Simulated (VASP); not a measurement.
# B4PIr2 (P-4m2) in VASP: notebook

B4PIr2 is run at these levels: PBE; tasks: single point, relaxation of cell and atoms.

Everything below comes from runs of VASP 6.6.1. Logs are shortened: lines on timing, memory, paths and dates and some standing lists are left out, and cuts for length are marked.

### Step 1. The cell of the first run

Symmetry: P-4m2, No. 115, tetragonal system. Conventional cell: a = 3.862 Å, b = 3.862 Å, c = 5.697 Å, α = 90.00°, β = 90.00°, γ = 90.00°. Within 2.1 Å of B (site symmetry 2mm) lie 1 B at 1.59 Å and 1 P at 2.05 Å and 2 Ir at 2.08 Å. Within 3.1 Å of B (site symmetry -4m2) lie 4 Ir at 2.31 Å and 4 P at 2.73 Å and 2 B at 2.85 Å. B (site symmetry -4m2) has 4 Ir at 2.49 Å and 10 B at 2.84 to 2.85 Å within 3.3 Å. Within 2.8 Å of P (site symmetry -4m2) lie 6 B at 2.05 to 2.73 Å and 4 Ir at 2.31 Å. Within 2.8 Å of Ir (site symmetry 2mm) lie 6 B at 2.08 to 2.49 Å and 2 P at 2.31 Å.

The cell was generated, and may not be a known phase.

### Step 2. Single point, PBE

The input, INCAR:

```
PREC = Accurate ; ENCUT = 520
EDIFF = 1E-6 ; ISMEAR = 0
SIGMA = 0.1 ; LREAL = F
LASPH = T ; NELM = 60
ALGO = Normal ; ISIF = 2
LWAVE = F ; LCHARG = F
GGA = PE ; NBANDS = 26
```

The input, KPOINTS:

```
regular mesh
0
Gamma
  10 10 8
```

The input, POSCAR:

```
B4PIr2
1.0
    3.8620131047      0.0000000000      0.0000000000
    0.0000000000      3.8620131047      0.0000000000
    0.0000000000      0.0000000000      5.6973117787
B P Ir
4 1 2
Direct
    0.0000000000      0.0000000000      0.8601620302
    0.0000000000      0.0000000000      0.1398379698
    0.5000000000      0.5000000000      0.5000000000
    0.5000000000      0.5000000000      0.0000000000
    0.0000000000      0.0000000000      0.5000000000
    0.0000000000      0.5000000000      0.7237849014
    0.5000000000      0.0000000000      0.2762150986
```

Potentials or basis: VASP PAW PBE potentials, release 64 (B, P, Ir).

On the command line:

```sh
$ cat potpaw_PBE.64/B/POTCAR potpaw_PBE.64/P/POTCAR potpaw_PBE.64/Ir/POTCAR > POTCAR
$ mpirun -np 1 vasp_std > vasp.out
```

OUTCAR:

```text
PREC = Accurate
   ENCUT = 520
   EDIFF = 1E-6
   ISMEAR = 0
   LREAL = F
   LASPH = T
   NELM = 60
   ISIF = 2
   GGA = PE

 ion  position               nearest neighbor table
   1  0.000  0.000  0.860-   2 1.59   5 2.05   6 2.08   6 2.08
   2  0.000  0.000  0.140-   1 1.59   5 2.05   7 2.08   7 2.08
   3  0.500  0.500  0.500-   6 2.31   7 2.31   7 2.31   6 2.31
   4  0.500  0.500  0.000-   6 2.49   7 2.49   7 2.49   6 2.49
   5  0.000  0.000  0.500-   1 2.05   2 2.05   6 2.31   7 2.31   6 2.31   7 2.31
   6  0.000  0.500  0.724-   1 2.08   1 2.08   5 2.31   3 2.31   5 2.31   3 2.31   4 2.49   4 2.49

   7  0.500  0.000  0.276-   2 2.08   2 2.08   5 2.31   3 2.31   3 2.31   5 2.31   4 2.49   4 2.49

  LATTYP: Found a simple tetragonal cell.
 ALAT       =     3.8620131047
 C/A-ratio  =     1.4752181373

  Lattice vectors:

 A1 = (   3.8620131047,   0.0000000000,   0.0000000000)
 A2 = (   0.0000000000,   3.8620131047,   0.0000000000)
 A3 = (   0.0000000000,   0.0000000000,   5.6973117787)

Analysis of symmetry for initial positions (statically):
=====================================================================
 Subroutine PRICEL returns:
 Original cell was already a primitive cell.

 Routine SETGRP: Setting up the symmetry group for a
 simple tetragonal supercell.

 Subroutine GETGRP returns: Found  8 space group operations
 (whereof  8 operations were pure point group operations)
 out of a pool of 16 trial point group operations.

The static configuration has the point symmetry D_2d.

Analysis of symmetry for dynamics (positions and initial velocities):
=====================================================================
 Subroutine PRICEL returns:
 Original cell was already a primitive cell.

 Routine SETGRP: Setting up the symmetry group for a
 simple tetragonal supercell.

 Subroutine GETGRP returns: Found  8 space group operations
 (whereof  8 operations were pure point group operations)
 out of a pool of 16 trial point group operations.

The dynamic configuration has the point symmetry D_2d.

 Subroutine INISYM returns: Found  8 space group operations
 (whereof  8 operations are pure point group operations),
 and found     1 'primitive' translations

----------------------------------------------------------------------------------------

                                     Primitive cell

  volume of cell :      84.9762

  direct lattice vectors                    reciprocal lattice vectors
[... 102 lines left out ...]
   NFREE  =      0    steps in history (QN), initial steepest desc. (CG)
   ISIF   =      2    stress and relaxation
   ISYM   =      2    0-nonsym 1-usesym 2-fastsym
   POTIM  = 0.5000    time-step for ionic-motion
   TEBEG  =    0.0;   TEEND  =   0.0 temperature during run
   PSTRESS=    0.0 pullay stress
   NELECT =      35.0000    total number of electrons
   NUPDOWN=      -1.0000    fix difference up-down
   EMIN   =  10.00;   EMAX   =-10.00  energy-range for DOS
   EFERMI =   0.00;   METHOD = LEGACY
   ISMEAR =     0;   SIGMA  =   0.10  broadening in eV -4-tet -1-fermi 0-gaus
   EFERMI_NEDOS =   21; number of points for ismear=-14 and -15
   IALGO  =     38    algorithm
   IMIX   =      4    mixing-type and parameters
     AMIX     =   0.40;   BMIX     =  1.00
     AMIX_MAG =   1.60;   BMIX_MAG =  1.00
  volume/ion in A,a.u.               =      12.14        81.92
  Fermi-wavevector in a.u.,A,eV,Ry     =   1.218050  2.301780 20.186218  1.483645
  Thomas-Fermi vector in A             =   2.353349
   LORBIT       =      0    0 simple, 1 ext, 2 COOP (PROOUT), +10 PAW based schemes
   GGA     = PE    functional components
   LHFCALC =     F    Hartree Fock is set to
   AEXX    =    0.0000 exact exchange contribution
   IVDW    =     0    specifies the selected vdW correction
   LEPSILON=     F    determine dielectric tensor
   LRPA    =     F    only Hartree local field effects (RPA)
 non-spin polarized calculation
 Gauss-broadening in eV      SIGMA  =   0.10
  energy-cutoff  :      520.00
  volume of cell :       84.98
 maximum number of plane-waves:      2308
 NGX is ok and might be reduce to    30

 number of electron      34.9999999 magnetization

 Free energy of the ion-electron system (eV)
  ---------------------------------------------------
  ext. energy  EPLUGINS =         0.00000000
  ---------------------------------------------------
  free energy    TOTEN  =       -45.57798400 eV

  energy without entropy =      -45.56625179  energy(sigma->0) =      -45.57211790

 E-fermi :   6.7013     XC(G=0): -11.5337

 val. band max:        6.6997551678   @ k =   0.4000   0.1000   0.5000
 cond. band min:       6.7044073552   @ k =   0.3000   0.2000   0.2500
 fundamental gap:      0.0046521874
 Fermi energy:         6.7013198694

 k-point     1 :       0.0000    0.0000    0.0000
  band No.  band energies     occupation
      1      -7.8538      2.00000
      2      -3.6884      2.00000
      3      -2.6212      2.00000
      4      -1.4885      2.00000
      5       0.2923      2.00000
      6       0.2923      2.00000
[... 685 lines left out ...]
     25      11.6670      0.00000
     26      11.8928      0.00000

 [... further k-points ...]

------------------------ aborting loop because EDIFF is reached ----------------------------------------

  FORCE on cell =-STRESS in cart. coord.  units (eV):
  Direction    XX          YY          ZZ          XY          YZ          ZX
  --------------------------------------------------------------------------------------
  -------------------------------------------------------------------------------------
  Total        0.2921607      0.2921607      0.1721080      0.0000000     -0.0000000      0.0000000
  in kB        5.5085190      5.5085190      3.2449953      0.0000000     -0.0000000      0.0000000
  external PRESSURE =       4.7540111 kB  Pullay stress =       0.0000000 kB

 VOLUME and BASIS-vectors are now :
 -----------------------------------------------------------------------------
  energy-cutoff  :      520.00
  volume of cell :       84.98
      direct lattice vectors                 reciprocal lattice vectors
     3.862013105  0.000000000  0.000000000     0.258932317  0.000000000  0.000000000
     0.000000000  3.862013105  0.000000000     0.000000000  0.258932317  0.000000000
     0.000000000  0.000000000  5.697311779     0.000000000  0.000000000  0.175521375

 POSITION                                       TOTAL-FORCE (eV/Angst)
 -----------------------------------------------------------------------------------
      0.00000      0.00000      4.90061        -0.000000     -0.000000      0.057070
      0.00000      0.00000      0.79670        -0.000000     -0.000000     -0.057070
      1.93101      1.93101      2.84866        -0.000000      0.000000      0.000000
      1.93101      1.93101      0.00000        -0.000000     -0.000000      0.000000
      0.00000      0.00000      2.84866        -0.000000      0.000000      0.000000
      0.00000      1.93101      4.12363         0.000000     -0.000000     -0.013997
      1.93101      0.00000      1.57368        -0.000000     -0.000000      0.013997
 -----------------------------------------------------------------------------------
    total drift:                                0.000000      0.000000     -0.000000

  FREE ENERGIE OF THE ION-ELECTRON SYSTEM (eV)
  ---------------------------------------------------
  free  energy   TOTEN  =       -45.5779840027 eV

  energy  without entropy=      -45.5662517898  energy(sigma->0) =      -45.57211790
```

stdout:

```text
POSCAR found type information on POSCAR B P Ir
 POSCAR found :  3 types and       7 ions
 scaLAPACK will be used
 LDA part: xc-table for (Slater+PW92), standard interpolation
 POSCAR, INCAR and KPOINTS ok, starting setup
 FFT: planning ... GRIDC
 FFT: planning ... GRID_SOFT
 FFT: planning ... GRID
 WAVECAR not read
 entering main loop
```

Wall time 1.8 min (1 thread of Intel Xeon 6975P-C (Granite Rapids), shared host); peak memory 0.35 GiB.

Results:

```
Free energy            : -45.5780 eV
Pressure               : 0.5 GPa
Largest force          : 0.057 eV/Å
Band gap on the k mesh : zero (an odd number of electrons rules out a gap without spin polarisation)
```

Forces on the atoms (eV/Å):
```
B    0.000  0.000  0.057
B    0.000  0.000 -0.057
B    0.000  0.000  0.000
B    0.000  0.000  0.000
P    0.000  0.000  0.000
Ir   0.000  0.000 -0.014
Ir   0.000  0.000  0.014
```

Stress tensor (GPa, compression positive):
```
0.55 0.00 0.00
0.00 0.55 0.00
0.00 0.00 0.32
```

Caveat: spin-orbit coupling is left out, which moves the levels of the heavy elements; an odd number of electrons without spin polarisation forces a metal; a magnetic or distorted state may lie lower.

### Step 3. Relaxation of cell and atoms, PBE

The input, INCAR:

```
ALGO = Normal
EDIFF = 1E-6
EDIFFG = -0.01
ENCUT = 600
GGA = PE
IBRION = 2
ISIF = 3
ISMEAR = 0
LASPH = True
LCHARG = False
LREAL = False
LWAVE = False
NELM = 100
NSW = 100
PREC = Accurate
SIGMA = 0.1
```

The input, KPOINTS:

```
k-points
0
Gamma
  10 10 8
```

The input, POSCAR:

```
B4PIr2
1.0
    3.8576892584      0.0000000000      0.0000000000
    0.0000000000      3.8576892584      0.0000000000
    0.0000000000      0.0000000000      5.7181078546
B P Ir
4 1 2
Direct
    0.0000000000      0.0000000000      0.8602935980
    0.0000000000      0.0000000000      0.1397064020
    0.5000000000      0.5000000000      0.5000000000
    0.5000000000      0.5000000000      0.0000000000
    0.0000000000      0.0000000000      0.5000000000
    0.0000000000      0.5000000000      0.7231502079
    0.5000000000      0.0000000000      0.2768497921
```

Potentials or basis: VASP PAW PBE potentials, release 64 (B, P, Ir).

On the command line:

```sh
$ cat potpaw_PBE.64/B/POTCAR potpaw_PBE.64/P/POTCAR potpaw_PBE.64/Ir/POTCAR > POTCAR
$ mpirun -np 1 vasp_std > vasp.out
```

OUTCAR:

```text
EDIFF = 1E-6
   EDIFFG = -0.01
   ENCUT = 600
   GGA = PE
   IBRION = 2
   ISIF = 3
   ISMEAR = 0
   LASPH = True
   LREAL = False
   NELM = 100
   NSW = 100
   PREC = Accurate

 ion  position               nearest neighbor table
   1  0.000  0.000  0.860-   2 1.60   5 2.06   6 2.08   6 2.08
   2  0.000  0.000  0.140-   1 1.60   5 2.06   7 2.08   7 2.08
   3  0.500  0.500  0.500-   6 2.31   7 2.31   7 2.31   6 2.31
   4  0.500  0.500  0.000-   6 2.50   7 2.50   7 2.50   6 2.50
   5  0.000  0.000  0.500-   1 2.06   2 2.06   6 2.31   7 2.31   6 2.31   7 2.31
   6  0.000  0.500  0.723-   1 2.08   1 2.08   5 2.31   3 2.31   5 2.31   3 2.31   4 2.50   4 2.50

   7  0.500  0.000  0.277-   2 2.08   2 2.08   5 2.31   3 2.31   3 2.31   5 2.31   4 2.50   4 2.50

  LATTYP: Found a simple tetragonal cell.
 ALAT       =     3.8576892584
 C/A-ratio  =     1.4822624301

  Lattice vectors:

 A1 = (   3.8576892584,   0.0000000000,   0.0000000000)
 A2 = (   0.0000000000,   3.8576892584,   0.0000000000)
 A3 = (   0.0000000000,   0.0000000000,   5.7181078546)

Analysis of symmetry for initial positions (statically):
=====================================================================
 Subroutine PRICEL returns:
 Original cell was already a primitive cell.
[... 189 lines left out ...]
  -------------------------------------------------------------------------------------
  Total        0.2640516      0.2640516     -0.0409624      0.0000000      0.0000000      0.0000000
  in kB        4.9715576      4.9715576     -0.7712396      0.0000000      0.0000000      0.0000000
  external PRESSURE =       3.0572919 kB  Pullay stress =       0.0000000 kB
[... 315 lines left out ...]
--------------------------------------- Ionic step        9  -------------------------------------------

 number of electron      35.0000003 magnetization

 Free energy of the ion-electron system (eV)
  ---------------------------------------------------
  ext. energy  EPLUGINS =         0.00000000
  ---------------------------------------------------
  free energy    TOTEN  =       -45.58156459 eV

  energy without entropy =      -45.56983933  energy(sigma->0) =      -45.57570196

 E-fermi :   6.6704     XC(G=0): -11.5213

 val. band max:        6.6703676336   @ k =   0.4000   0.1000   0.5000
 cond. band min:       6.6741555493   @ k =   0.3000   0.2000   0.2500
 fundamental gap:      0.0037879157
 Fermi energy:         6.6703776184

 k-point     1 :       0.0000    0.0000    0.0000
  band No.  band energies     occupation
      1      -7.8665      2.00000
      2      -3.6974      2.00000
      3      -2.6365      2.00000
      4      -1.5070      2.00000
      5       0.2803      2.00000
      6       0.2803      2.00000
[... 565 lines left out ...]
     20       8.7310      0.00000
     21       8.9585      0.00000

 [... further k-points ...]

------------------------ aborting loop because EDIFF is reached ----------------------------------------

  FORCE on cell =-STRESS in cart. coord.  units (eV):
  Direction    XX          YY          ZZ          XY          YZ          ZX
  --------------------------------------------------------------------------------------
  -------------------------------------------------------------------------------------
  Total        0.0007432      0.0007432      0.0066879      0.0000000      0.0000000      0.0000000
  in kB        0.0139772      0.0139772      0.1257804      0.0000000      0.0000000      0.0000000
  external PRESSURE =       0.0512450 kB  Pullay stress =       0.0000000 kB
[... 22 lines left out ...]
  FREE ENERGIE OF THE ION-ELECTRON SYSTEM (eV)
  ---------------------------------------------------
  free  energy   TOTEN  =       -45.5815645876 eV

  energy  without entropy=      -45.5698393257  energy(sigma->0) =      -45.57570196

 reached required accuracy - stopping structural energy minimisation
```

CONTCAR:

```text
B4PIr2
   1.00000000000000
     3.8678357033630424    0.0000000000000000    0.0000000000000000
     0.0000000000000000    3.8678357033630424    0.0000000000000000
     0.0000000000000000    0.0000000000000000    5.6944348899308768
  B               P               Ir
     4     1     2
Direct
     0.0000000000000000    0.0000000000000000    0.8602639917469673
     0.0000000000000000    0.0000000000000000    0.1397360082530328
     0.5000000000000000    0.5000000000000000    0.5000000000000000
     0.5000000000000000    0.5000000000000000    0.0000000000000000
     0.0000000000000000    0.0000000000000000    0.5000000000000000
     0.0000000000000000    0.5000000000000000    0.7235235032499944
     0.5000000000000000    0.0000000000000000    0.2764764967500057

  0.00000000E+00  0.00000000E+00  0.00000000E+00
  0.00000000E+00  0.00000000E+00  0.00000000E+00
  0.00000000E+00  0.00000000E+00  0.00000000E+00
  0.00000000E+00  0.00000000E+00  0.00000000E+00
  0.00000000E+00  0.00000000E+00  0.00000000E+00
  0.00000000E+00  0.00000000E+00  0.00000000E+00
  0.00000000E+00  0.00000000E+00  0.00000000E+00
```

Wall time 7.2 min (1 thread of Intel Xeon 6975P-C (Granite Rapids), shared host); peak memory 0.39 GiB.

Results:

| Item | Value |
| --- | --- |
| Free energy | -45.5816 eV |
| Relaxed volume | 12.17 Å³/atom |
| Relaxed cell | a = 3.868 Å, b = 3.868 Å, c = 5.694 Å, α = 90.00°, β = 90.00°, γ = 90.00° |
| Space group after relaxing (to 0.1 Å) | P-4m2 (No. 115) |
| Energy gained by relaxing | 0.1 meV/atom |
| Ionic steps | 9 |
| Pressure after relaxing | 0.0 GPa |
| Band gap on the k mesh | zero (an odd number of electrons rules out a gap without spin polarisation) |

Forces in eV/Å, atoms in the order of the input:
```
B    0.000  0.000  0.000
B    0.000  0.000  0.000
B    0.000  0.000  0.000
B    0.000  0.000  0.000
P    0.000  0.000  0.000
Ir   0.000  0.000 -0.002
Ir   0.000  0.000  0.002
```

The path:
| step | energy change (eV) | largest force (eV/Å) | pressure (GPa) | volume (Å³) |
| --- | --- | --- | --- | --- |
| 1 | 0.0000 | 0.0842 | 0.31 | 85.10 |
| 2 | 0.0000 | 0.1279 | -0.42 | 85.38 |
| 3 | -0.0005 | 0.0203 | -0.06 | 85.24 |
| 4 | -0.0006 | 0.0134 | -0.02 | 85.21 |
| 5 | -0.0007 | 0.0262 | 0.05 | 85.16 |
| 6 | -0.0008 | 0.0164 | -0.03 | 85.20 |
| 7 | -0.0008 | 0.0100 | -0.07 | 85.22 |
| 8 | -0.0008 | 0.0115 | 0.13 | 85.14 |
| 9 | -0.0008 | 0.0022 | 0.01 | 85.19 |

Final structure:
```
B P Ir
1.0
     3.86784    0.00000    0.00000
     0.00000    3.86784    0.00000
     0.00000    0.00000    5.69443
B P Ir
4 1 2
Direct
  0.00000 0.00000 0.86026
  0.00000 0.00000 0.13974
  0.50000 0.50000 0.50000
  0.50000 0.50000 0.00000
  0.00000 0.00000 0.50000
  0.00000 0.50000 0.72352
  0.50000 0.00000 0.27648
```

Caveat: spin-orbit coupling is left out, which moves the levels of the heavy elements; an odd number of electrons without spin polarisation forces a metal; a magnetic or distorted state may lie lower.
